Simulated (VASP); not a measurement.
A run of VASP 6.6.1 is set up as follows.

The input INCAR:

```
SYSTEM = Si8HCO15
PREC = Accurate
ENCUT = 520
EDIFF = 1E-6
ISMEAR = -1
SIGMA = 0.01
LREAL = .False.
LASPH = .True.
NELM = 120
ALGO = Normal
ISIF = 2
LWAVE = .False.
LCHARG = .True.
GGA = CA
LELF = .True.
LVHAR = .True.
NELECT = 126.0
NBANDS = 82
GGA_COMPAT = .False.
```

File KPOINTS:

```
Automatic mesh
0
Gamma
  1 1 1
  0.25 0.25 0.25
```

The input POSCAR:

```
Si8HCO15
1.0
    0.0000000000      5.0813926894      7.0944098913
    5.0813926894      0.0000000000      7.0944098913
    5.0813926894      5.0813926894      0.0000000000
Si O C H
8 15 1 1
Direct
    0.2445100028      0.2509144800      0.4601613240
    0.7560319154      0.7368311677      0.9566989030
    0.0788540521      0.6648640787      0.1269459160
    0.5851431335      0.1528796359      0.6266674690
    0.4037108359      0.8475569624      0.3584394264
    0.9233022407      0.3163095711      0.8818373292
   -0.0034397835     -0.0036231562      0.2924224424
    0.5108264727      0.4660862677      0.8128001274
    0.1134640500      0.2126865573      0.6897945116
    0.6103247934      0.7213865550      0.1891865997
    0.4753479044      0.3456295706      0.7342209532
    0.9690465373      0.8670078025      0.2146440512
    0.4393731414      0.2256886069      0.4792730209
    0.9444686105      0.7210063681      0.9768303071
    0.2188590619      0.8425734854      0.3685095788
    0.7337333037      0.3193210918      0.8788556828
   -0.0017043346      0.1793689287      0.1015665314
    0.3323430668      0.0777029561      0.3364268617
    0.8430904535      0.5528132258      0.8517395656
    0.3146892334      0.5931144898      0.9897909181
    0.8112960157      0.0953944452      0.4879486144
    0.0947508723      0.4783293948      0.3234075174
    0.6072804112      0.9552064557      0.8101443439
    0.5049934596      0.6884288807      0.6073945272
    0.5748427588      0.7392782956      0.6437708830
```

Potentials or basis: VASP PAW LDA potentials, release 64 (Si, O, C, H).

Launch:

```bash
$ cat potpaw_LDA.64/Si/POTCAR potpaw_LDA.64/O/POTCAR potpaw_LDA.64/C/POTCAR potpaw_LDA.64/H/POTCAR > POTCAR
$ mpirun -np 1 vasp_std > vasp.out
```

Question: Predict the largest force.

Answer: 0.487 eV/Å.

Forces in eV/Å, atoms in the order of the input:
```
Si  -0.063 -0.065  0.025
Si  -0.027 -0.031  0.005
Si   0.043 -0.005 -0.026
Si   0.056 -0.039  0.023
Si  -0.012 -0.008 -0.018
Si  -0.031  0.013 -0.015
Si   0.024  0.028  0.000
Si   0.006 -0.016 -0.068
O    0.174 -0.160  0.200
O    0.126 -0.195  0.215
O   -0.190  0.209  0.161
O   -0.137  0.208  0.191
O    0.130  0.144 -0.258
O    0.152  0.129 -0.249
O    0.122 -0.217  0.290
O    0.130 -0.132  0.284
O   -0.131 -0.181 -0.295
O    0.154  0.205 -0.181
O    0.136  0.154 -0.174
O   -0.161 -0.136 -0.192
O   -0.178 -0.166 -0.206
O   -0.177  0.154  0.242
O   -0.107  0.171  0.218
C   -0.155 -0.239 -0.395
H    0.116  0.176  0.223
```

Caveat: the cell carries a net charge on a neutralising background, which shifts energy and pressure.

Cost: the LDA single point behind this (25 atoms in its input) took 4.2 min on one MPI rank of Intel Xeon 8481C. The host was shared, so the time is rough.
